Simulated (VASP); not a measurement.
# ScIn3As (Pm-3m) in VASP: notebook

The runs below take ScIn3As through single point, with PBE.

All numbers are computed with VASP 6.6.1; they aren't measurements. Logs are shortened: lines on timing, memory, paths and dates and some standing lists are left out, and cuts for length are marked.

**1. The cell of the first run**

It takes space group Pm-3m (No. 221, cubic). The conventional cell has a = 5.350 Å, b = 5.350 Å, c = 5.350 Å, α = 90.00°, β = 90.00°, γ = 90.00°. Within 5.0 Å of Sc (site symmetry m-3m) lie 12 In at 3.78 Å and 8 As at 4.63 Å. Within 3.5 Å of In (site symmetry 4/mmm) lie 2 As at 2.67 Å. As (site symmetry m-3m) has 6 In at 2.67 Å within 3.5 Å.

**2. Single point, PBE**

The input, INCAR:

```
SYSTEM = ScIn3As
PREC = Accurate ; ENCUT = 500
EDIFF = 1E-6 ; ISMEAR = 0
SIGMA = 0.2 ; LREAL = .FALSE.
LASPH = .TRUE. ; NELM = 120
ALGO = Normal ; ISIF = 2
LWAVE = .FALSE. ; LCHARG = .FALSE.
GGA = PE ; NBANDS = 36
GGA_COMPAT = .FALSE.
```

The input, KPOINTS:

```
Automatic mesh
0
G
  4 4 4
  0 0 0
```

The input, POSCAR:

```
ScIn3As
1.0
    5.3496762818      0.0000000000      0.0000000000
    0.0000000000      5.3496762818      0.0000000000
    0.0000000000      0.0000000000      5.3496762818
Sc In As
1 3 1
Direct
    0.0000000000      0.0000000000      0.0000000000
    0.5000000000      0.0000000000      0.5000000000
    0.0000000000      0.5000000000      0.5000000000
    0.5000000000      0.5000000000      0.0000000000
    0.5000000000      0.5000000000      0.5000000000
```

Potentials or basis: VASP PAW PBE potentials, release 64 (Sc_sv, In_d, As).

Started as:

```sh
$ cat potpaw_PBE.64/Sc_sv/POTCAR potpaw_PBE.64/In_d/POTCAR potpaw_PBE.64/As/POTCAR > POTCAR
$ mpirun -np 1 vasp_std > vasp.out
```

OUTCAR:

```text
SYSTEM = ScIn3As
   PREC = Accurate
   ENCUT = 500
   EDIFF = 1E-6
   ISMEAR = 0
   LREAL = .FALSE.
   LASPH = .TRUE.
   NELM = 120
   ISIF = 2
   GGA = PE

 ion  position               nearest neighbor table
   1  0.000  0.000  0.000-
   2  0.500  0.000  0.500-   5 2.67   5 2.67   3 3.78   4 3.78   3 3.78   4 3.78   4 3.78   4 3.78
                             3 3.78   3 3.78
   3  0.000  0.500  0.500-   5 2.67   5 2.67   2 3.78   4 3.78   2 3.78   2 3.78   4 3.78   4 3.78
                             4 3.78   2 3.78
   4  0.500  0.500  0.000-   5 2.67   5 2.67   2 3.78   2 3.78   3 3.78   3 3.78   2 3.78   2 3.78
                             3 3.78   3 3.78
   5  0.500  0.500  0.500-   2 2.67   3 2.67   4 2.67   4 2.67   2 2.67   3 2.67

  LATTYP: Found a simple cubic cell.
 ALAT       =     5.3496762818

  Lattice vectors:

 A1 = (   5.3496762818,   0.0000000000,   0.0000000000)
 A2 = (   0.0000000000,   5.3496762818,   0.0000000000)
 A3 = (   0.0000000000,   0.0000000000,   5.3496762818)

Analysis of symmetry for initial positions (statically):
=====================================================================
 Subroutine PRICEL returns:
 Original cell was already a primitive cell.

 Routine SETGRP: Setting up the symmetry group for a
 simple cubic supercell.

 Subroutine GETGRP returns: Found 48 space group operations
 (whereof 48 operations were pure point group operations)
 out of a pool of 48 trial point group operations.

The static configuration has the point symmetry O_h .

Analysis of symmetry for dynamics (positions and initial velocities):
=====================================================================
 Subroutine PRICEL returns:
 Original cell was already a primitive cell.

 Routine SETGRP: Setting up the symmetry group for a
 simple cubic supercell.

 Subroutine GETGRP returns: Found 48 space group operations
 (whereof 48 operations were pure point group operations)
 out of a pool of 48 trial point group operations.

The dynamic configuration has the point symmetry O_h .

 Subroutine INISYM returns: Found 48 space group operations
 (whereof 48 operations are pure point group operations),
 and found     1 'primitive' translations

----------------------------------------------------------------------------------------

                                     Primitive cell

  volume of cell :     153.1026

  direct lattice vectors                    reciprocal lattice vectors
     5.349676282  0.000000000  0.000000000     0.186927198  0.000000000  0.000000000
     0.000000000  5.349676282  0.000000000     0.000000000  0.186927198  0.000000000
     0.000000000  0.000000000  5.349676282     0.000000000  0.000000000  0.186927198

  length of vectors
     5.349676282  5.349676282  5.349676282     0.186927198  0.186927198  0.186927198

  position of ions in fractional coordinates (direct lattice)
     0.000000000  0.000000000  0.000000000
     0.500000000  0.000000000  0.500000000
     0.000000000  0.500000000  0.500000000
     0.500000000  0.500000000  0.000000000
     0.500000000  0.500000000  0.500000000

  ion indices of the primitive-cell ions
   primitive index   ion index
                 1           1
                 2           2
                 3           3
                 4           4
                 5           5

----------------------------------------------------------------------------------------

 KPOINTS: Automatic mesh

Automatic generation of k-mesh.
 Grid dimensions read from file:
 generate k-points for:    4    4    4

 Generating k-lattice:

  Cartesian coordinates                     Fractional coordinates (reciprocal lattice)
     0.046731800  0.000000000  0.000000000     0.250000000  0.000000000  0.000000000
     0.000000000  0.046731800  0.000000000     0.000000000  0.250000000  0.000000000
     0.000000000  0.000000000  0.046731800     0.000000000  0.000000000  0.250000000

  Length of vectors
     0.046731800  0.046731800  0.046731800

  Shift w.r.t. Gamma in fractional coordinates (k-lattice)
     0.000000000  0.000000000  0.000000000

 Subroutine IBZKPT returns following result:
 ===========================================

 Found     10 irreducible k-points:

 Following reciprocal coordinates:
            Coordinates               Weight
  0.000000  0.000000  0.000000      1.000000
  0.250000  0.000000  0.000000      6.000000
  0.500000  0.000000  0.000000      3.000000
  0.250000  0.250000  0.000000     12.000000
  0.500000  0.250000  0.000000     12.000000
  0.500000  0.500000  0.000000      3.000000
  0.250000  0.250000  0.250000      8.000000
  0.500000  0.250000  0.250000     12.000000
  0.500000  0.500000  0.250000      6.000000
  0.500000  0.500000  0.500000      1.000000
   k-points           NKPTS =     10   k-points in BZ     NKDIM =     10   number of bands    NBANDS=     36
   number of dos      NEDOS =    301   number of ions     NIONS =      5
   total plane-waves  NPLWV =  64000
   dimension x,y,z NGX =    40 NGY =   40 NGZ =   40
   dimension x,y,z NGXF=    80 NGYF=   80 NGZF=   80
   ions per type =               1   3   1
   NGX,Y,Z   is equivalent  to a cutoff of  12.43, 12.43, 12.43 a.u.
   NGXF,Y,Z  is equivalent  to a cutoff of  24.86, 24.86, 24.86 a.u.
 SYSTEM =  ScIn3As
   PREC   = accura    normal or accurate (medium, high low for compatibility)
   ISTART =      0    job   : 0-new  1-cont  2-samecut
   ICHARG =      2    charge: 1-file 2-atom 10-const
   ISPIN  =      1    spin polarized calculation?
   LNONCOLLINEAR =      F non collinear calculations
   LSORBIT =      F    spin-orbit coupling
   LASPH  =      T    aspherical Exc in radial PAW
   ENCUT  =  500.0 eV  36.75 Ry    6.06 a.u.   9.75  9.75  9.75*2*pi/ulx,y,z
   NELM   =    120;   NELMIN=  2; NELMDL= -5     # of ELM steps
   EDIFF  = 0.1E-05   stopping-criterion for ELM
   LREAL  =      F    real-space projection
   EDIFFG = 0.1E-04   stopping-criterion for IOM
   NSW    =      0    number of steps for IOM
   IBRION =     -1    ionic relax: 0-MD 1-quasi-New 2-CG
   NFREE  =      0    steps in history (QN), initial steepest desc. (CG)
   ISIF   =      2    stress and relaxation
   ISYM   =      2    0-nonsym 1-usesym 2-fastsym
   POTIM  = 0.5000    time-step for ionic-motion
   TEBEG  =    0.0;   TEEND  =   0.0 temperature during run
   PSTRESS=    0.0 pullay stress
   NELECT =      55.0000    total number of electrons
   NUPDOWN=      -1.0000    fix difference up-down
   EMIN   =  10.00;   EMAX   =-10.00  energy-range for DOS
   EFERMI =   0.00;   METHOD = LEGACY
   ISMEAR =     0;   SIGMA  =   0.20  broadening in eV -4-tet -1-fermi 0-gaus
   EFERMI_NEDOS =   21; number of points for ismear=-14 and -15
   IALGO  =     38    algorithm
   IMIX   =      4    mixing-type and parameters
     AMIX     =   0.40;   BMIX     =  1.00
     AMIX_MAG =   1.60;   BMIX_MAG =  1.00
  volume/ion in A,a.u.               =      30.62       206.64
  Fermi-wavevector in a.u.,A,eV,Ry     =   1.163773  2.199212 18.427285  1.354367
  Thomas-Fermi vector in A             =   2.300319
   LORBIT       =      0    0 simple, 1 ext, 2 COOP (PROOUT), +10 PAW based schemes
   GGA     = PE    functional components
   LHFCALC =     F    Hartree Fock is set to
   AEXX    =    0.0000 exact exchange contribution
   IVDW    =     0    specifies the selected vdW correction
   LEPSILON=     F    determine dielectric tensor
   LRPA    =     F    only Hartree local field effects (RPA)
 non-spin polarized calculation
 Gauss-broadening in eV      SIGMA  =   0.20
  energy-cutoff  :      500.00
  volume of cell :      153.10
 maximum number of plane-waves:      3912
 NGX is ok and might be reduce to    40

 number of electron      55.0000024 magnetization

 Free energy of the ion-electron system (eV)
  ---------------------------------------------------
  ext. energy  EPLUGINS =         0.00000000
  ---------------------------------------------------
  free energy    TOTEN  =       -16.47211917 eV

  energy without entropy =      -16.37032168  energy(sigma->0) =      -16.42122042

 E-fermi :   4.5732     XC(G=0):  -9.1344

 val. band max:        4.4943190151   @ k =   0.5000   0.2500   0.0000
 cond. band min:       4.5756171660   @ k =   0.5000   0.2500   0.0000
 fundamental gap:      0.0812981509
 Fermi energy:         4.5732194050

 k-point     1 :       0.0000    0.0000    0.0000
  band No.  band energies     occupation
      1     -46.5770      2.00000
      2     -25.1578      2.00000
      3     -25.1578      2.00000
      4     -25.1578      2.00000
      5     -10.2897      2.00000
      6      -9.7331      2.00000
[... 28 lines left out ...]
     35       7.4986      0.00000
     36       7.5931      0.00000

 k-point     2 :       0.2500    0.0000    0.0000
  band No.  band energies     occupation
      1     -46.5770      2.00000
      2     -25.1580      2.00000
      3     -25.1578      2.00000
      4     -25.1578      2.00000
      5     -10.2081      2.00000
      6      -9.7287      2.00000
[... 28 lines left out ...]
     35       7.5839      0.00000
     36       7.7444      0.00000

 k-point     3 :       0.5000    0.0000    0.0000
  band No.  band energies     occupation
      1     -46.5770      2.00000
      2     -25.1582      2.00000
      3     -25.1578      2.00000
      4     -25.1578      2.00000
      5     -10.1046      2.00000
      6      -9.7641      2.00000
[... 28 lines left out ...]
     35       7.5704      0.00000
     36       8.3045      0.00000

 k-point     4 :       0.2500    0.2500    0.0000
  band No.  band energies     occupation
      1     -46.5770      2.00000
      2     -25.1580      2.00000
      3     -25.1580      2.00000
      4     -25.1578      2.00000
      5     -10.1274      2.00000
      6      -9.7205      2.00000
[... 28 lines left out ...]
     35       7.1437      0.00000
     36       7.3283      0.00000

 k-point     5 :       0.5000    0.2500    0.0000
  band No.  band energies     occupation
      1     -46.5770      2.00000
      2     -25.1582      2.00000
      3     -25.1580      2.00000
      4     -25.1578      2.00000
      5     -10.0219      2.00000
      6      -9.7746      2.00000
[... 28 lines left out ...]
     35       7.2943      0.00000
     36       7.5868      0.00000

 k-point     6 :       0.5000    0.5000    0.0000
  band No.  band energies     occupation
      1     -46.5770      2.00000
      2     -25.1582      2.00000
      3     -25.1582      2.00000
      4     -25.1577      2.00000
      5      -9.8986      2.00000
      6      -9.7846      2.00000
[... 28 lines left out ...]
     35       7.2301      0.00000
     36       7.2301      0.00000

 k-point     7 :       0.2500    0.2500    0.2500
  band No.  band energies     occupation
      1     -46.5770      2.00000
      2     -25.1580      2.00000
      3     -25.1580      2.00000
      4     -25.1580      2.00000
      5     -10.0516      2.00000
      6      -9.7320      2.00000
[... 28 lines left out ...]
     35       8.1312      0.00000
     36       8.6162      0.00000

 k-point     8 :       0.5000    0.2500    0.2500
  band No.  band energies     occupation
      1     -46.5770      2.00000
      2     -25.1582      2.00000
      3     -25.1580      2.00000
      4     -25.1580      2.00000
      5      -9.9510      2.00000
      6      -9.7849      2.00000
[... 28 lines left out ...]
     35       7.2690      0.00000
     36       8.5782      0.00000

 k-point     9 :       0.5000    0.5000    0.2500
  band No.  band energies     occupation
      1     -46.5770      2.00000
      2     -25.1582      2.00000
      3     -25.1582      2.00000
      4     -25.1579      2.00000
      5      -9.8482      2.00000
      6      -9.7950      2.00000
[... 28 lines left out ...]
     35       7.3964      0.00000
     36       8.6588      0.00000

 k-point    10 :       0.5000    0.5000    0.5000
  band No.  band energies     occupation
      1     -46.5770      2.00000
      2     -25.1582      2.00000
      3     -25.1582      2.00000
      4     -25.1582      2.00000
      5      -9.8054      2.00000
      6      -9.8054      2.00000
[... 28 lines left out ...]
     35       7.6551      0.00000
     36       8.3980      0.00000

------------------------ aborting loop because EDIFF is reached ----------------------------------------

  FORCE on cell =-STRESS in cart. coord.  units (eV):
  Direction    XX          YY          ZZ          XY          YZ          ZX
  --------------------------------------------------------------------------------------
  -------------------------------------------------------------------------------------
  Total        0.7424905      0.7424905      0.7424905     -0.0000000      0.0000000     -0.0000000
  in kB        7.7699636      7.7699636      7.7699636     -0.0000000      0.0000000     -0.0000000
  external PRESSURE =       7.7699636 kB  Pullay stress =       0.0000000 kB

 VOLUME and BASIS-vectors are now :
 -----------------------------------------------------------------------------
  energy-cutoff  :      500.00
  volume of cell :      153.10
      direct lattice vectors                 reciprocal lattice vectors
     5.349676282  0.000000000  0.000000000     0.186927198  0.000000000  0.000000000
     0.000000000  5.349676282  0.000000000     0.000000000  0.186927198  0.000000000
     0.000000000  0.000000000  5.349676282     0.000000000  0.000000000  0.186927198

 POSITION                                       TOTAL-FORCE (eV/Angst)
 -----------------------------------------------------------------------------------
      0.00000      0.00000      0.00000         0.000000      0.000000      0.000000
      2.67484      0.00000      2.67484         0.000000      0.000000      0.000000
      0.00000      2.67484      2.67484         0.000000      0.000000      0.000000
      2.67484      2.67484      0.00000         0.000000      0.000000      0.000000
      2.67484      2.67484      2.67484         0.000000      0.000000      0.000000
 -----------------------------------------------------------------------------------
    total drift:                               -0.000000     -0.000000     -0.000000

  FREE ENERGIE OF THE ION-ELECTRON SYSTEM (eV)
  ---------------------------------------------------
  free  energy   TOTEN  =       -16.4721191662 eV

  energy  without entropy=      -16.3703216785  energy(sigma->0) =      -16.42122042
```

Run time: 76 s. Hardware: 1 thread of Intel Xeon 8481C, shared host; peak memory 0.26 GiB.

What came out:

* Free energy: -16.4721 eV
* Pressure: 0.8 GPa
* Band gap on the k mesh: zero (an odd number of electrons rules out a gap without spin polarisation)

Caveat: spin-orbit coupling is left out, which moves the levels of the heavy elements.

**3. Single point, PBE**

This run uses another cell than the first one, of 31.15 Å³/atom.

The input, INCAR:

```
SYSTEM = ScIn3As
ALGO     = Normal         ! electronic algorithm
EDIFF    = 1E-6           ! SCF threshold, eV
ENCUT    = 500            ! plane-wave cutoff, eV
GGA      = PE             ! functional
GGA_COMPAT= .FALSE.      
ISIF     = 2              ! what is computed and relaxed
ISMEAR   = 0              ! smearing method
LASPH    = .TRUE.         ! aspherical terms in the spheres
LCHARG   = .FALSE.        ! write CHGCAR
LREAL    = .FALSE.        ! projectors in reciprocal space
LWAVE    = .FALSE.        ! write WAVECAR
NBANDS   = 36             ! bands
NELM     = 120            ! most SCF steps
PREC     = Accurate       ! precision mode
SIGMA    = 0.2            ! smearing width, eV
```

The input, KPOINTS:

```
k-points
0
G
  4 4 4
  0 0 0
```

The input, POSCAR:

```
ScIn3As
1.0
    5.3803517919      0.0000000000      0.0000000000
    0.0000000000      5.3803517919      0.0000000000
    0.0000000000      0.0000000000      5.3803517919
Sc In As
1 3 1
Direct
    0.5000000000      0.5000000000      0.5000000000
    0.5000000000      0.0000000000      0.0000000000
    0.0000000000      0.5000000000      0.0000000000
    0.0000000000      0.0000000000      0.5000000000
    0.0000000000      0.0000000000      0.0000000000
```

Potentials or basis: VASP PAW PBE potentials, release 64 (Sc_sv, In_d, As).

Started as:

```sh
$ cat potpaw_PBE.64/Sc_sv/POTCAR potpaw_PBE.64/In_d/POTCAR potpaw_PBE.64/As/POTCAR > POTCAR
$ mpirun -np 1 vasp_std > vasp.out
```

Run time: 52 s. Hardware: 1 thread of Intel Xeon 8481C, shared host; peak memory 0.26 GiB.

The run converged. Its results:

| Property | Result |
| --- | --- |
| Free energy | -16.4804 eV |
| Pressure | 0.1 GPa |
| Band gap on the k mesh | zero (an odd number of electrons rules out a gap without spin polarisation) |

Levels at points of the mesh, in eV from the Fermi level:
| k point | band 23 | band 24 | band 25 | band 26 | band 27 | band 28 | band 29 | band 30 | band 31 | band 32 |
| --- | --- | --- | --- | --- | --- | --- | --- | --- | --- | --- |
| (0.00, 0.00, 0.00) | -3.82 | -3.82 | -3.34 | -3.34 | 0.57 | 0.57 | 0.57 | 0.76 | 0.76 | 1.64 |
| (0.50, 0.00, 0.00) | -3.52 | -3.52 | -3.02 | -0.50 | -0.35 | 0.34 | 0.34 | 0.59 | 0.60 | 0.65 |
| (0.50, 0.50, 0.00) | -3.30 | -3.17 | -2.60 | -0.20 | -0.20 | 0.63 | 0.72 | 0.85 | 0.85 | 0.97 |
| (0.50, 0.50, 0.50) | -5.71 | -1.78 | -1.78 | -1.78 | 0.04 | 0.69 | 0.69 | 0.69 | 0.79 | 0.79 |

Caveat: spin-orbit coupling is left out, which moves the levels of the heavy elements.

The gap in the log of VASP goes by the Fermi energy; the results here count the filled bands.